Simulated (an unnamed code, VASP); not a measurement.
# Two plane-wave programs on Li

The input INCAR:

```
SYSTEM = Li
PREC = Accurate ; ENCUT = 600
EDIFF = 1E-6 ; ISMEAR = 0
SIGMA = 0.1 ; LREAL = .False.
LASPH = .True. ; NELM = 80
ALGO = Fast ; ISIF = 3
LWAVE = .False. ; LCHARG = .False.
GGA = PE ; IBRION = 2
NSW = 90 ; EDIFFG = -0.04
```

File KPOINTS:

```
Automatic mesh
0
Gamma
  6 6 6
  0 0 0
```

The input POSCAR:

```
Li
1.0
    3.3477200200      0.0000000000      0.0000000000
    0.0000000000      3.3477200200      0.0000000000
    0.0000000000      0.0000000000      2.8080798600
Li
1
Direct
    0.0000000000      0.0000000000      0.0000000000
```

Input for the unnamed code:

```yaml
crystal:
  lattice:
    - [3.34772002, 0.0, 0.0]
    - [0.0, 3.34772002, 0.0]
    - [0.0, 0.0, 2.80807986]
  atoms:
    - { symbol: Li, position: [0.0, 0.0, 0.0] }
basis:
  ecutwfc: 420
kpoints:
  mp_grid: { grid: [6, 6, 6] }
hamiltonian:
  xc: pbe
scf:
  occupations: { method: gaussian, width: 0.1 }
  lower_state_search: "off"
output:
  forces: true
  stress: true
  eigenvalues: true
relax:
  adjacent_minimum: "off"
  f_tol: 0.04
  max_steps: 70
  cell: { stress_tol: 0.4 }
```

Alike in both runs: task relaxation of cell and atoms; functional PBE; k mesh 6 × 6 × 6; occupations gaussian, width 0.1 eV; no spin polarisation.

```csv
,VASP,unnamed code
version,VASP 6.6.1,unnamed code
potentials or method,"VASP PAW PBE potentials, release 64 (Li_sv), cutoff 600 eV","scalar-relativistic, plane waves, PAW"
valence electrons in the cell,3,3
```

```csv
,VASP,unnamed code,unnamed code less VASP
"gap on the k mesh at the Fermi level, each at its own relaxed structure (eV)",none,none,-
relaxed volume (Å³/atom),20.10,20.27,+0.175
relaxed cell length with the largest relative difference (Å),2.719,2.731,+0.0119
```

A gap of «none» marks a metal or a gap that the smearing closes.

The k mesh is coarse, so the values compare programs but aren't converged. Noted on VASP's run: the cutoff is short for stress, so the pressure is rough; the volume moved by over 15 %.

Time and hardware:

|  | unnamed code | VASP |
| --- | --- | --- |
| wall time | 6.7 s | not given |
| run on | 1 thread | 1 core |
| processor | Arm Neoverse N1 | Intel Xeon 6975P-C |
| launch command | `dft run input.yaml --threads 1 --pin off --max-ram 2560MiB --backend cpu --events-out ev --progress --plain --runs-dir out` | `mpirun -np 1 vasp_std > vasp.out` |

Each run was timed once on a host shared with other jobs, which can slow it. The unnamed code's time covers its whole relaxation, of 7 steps. The unnamed code was a development build. These times show the scale of the cost.
